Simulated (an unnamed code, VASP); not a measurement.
# Two plane-wave programs on Al5TlCl2

```xyz
8
Lattice="5.9689 0.0000 0.0000 0.0000 5.9689 0.0000 0.0000 0.0000 5.5637" Properties=species:S:1:pos:R:3 pbc="T T T"
Al    4.7937    4.7937    3.8317
Al    1.1753    1.1753    3.8317
Al    1.1753    4.7937    3.8317
Al    4.7937    1.1753    3.8317
Al    2.9845    2.9845    2.4840
Tl    2.9845    2.9845    4.7950
Cl    2.9845    0.0000    3.7480
Cl    0.0000    2.9845    3.7480
```

Alike in both runs: task single point; functional PBE; k mesh 4 × 4 × 4; occupations gaussian, width 0.1 eV; no spin polarisation.

|  | VASP | unnamed code |
| --- | --- | --- |
| version | VASP 6.6.1 | unnamed code |
| potentials or method | VASP PAW PBE potentials, release 64 (Al, Tl_d, Cl) | scalar-relativistic, plane waves, PAW |
| plane-wave cutoff (eV) | 520 | 420 |
| valence electrons in the cell | 42 | 42 |

```tsv
	VASP	unnamed code	unnamed code less VASP
gap on the k mesh at the Fermi level (eV)	none	none	-
pressure (GPa)	25.7	25.6	-0.07
traceless stress, the component that is largest in VASP (GPa)	-21.04	-20.91	+0.127
rms of the force components (eV/Å)	1.425	1.428	+0.0031
```

Atom by atom the forces differ by 0.003 eV/Å (rms over components). A gap of «none» marks a metal or a gap that the smearing closes. With one functional, cell and mesh, what is left measures potentials, basis and numerics.

Neither program's run includes spin-orbit coupling.

How long it took:

- unnamed code: 5.3 s of wall time on 1 thread of an AMD EPYC 9R14 (Zen 4), started by `dft run input.yaml --threads 1 --pin off --max-ram 2560MiB --backend cpu --events-out ev --progress --plain --runs-dir out`.

Each time is that of a single run on a host shared with other jobs, which can slow it. A run may also have computed things that aren't shown. The unnamed code was a development build.
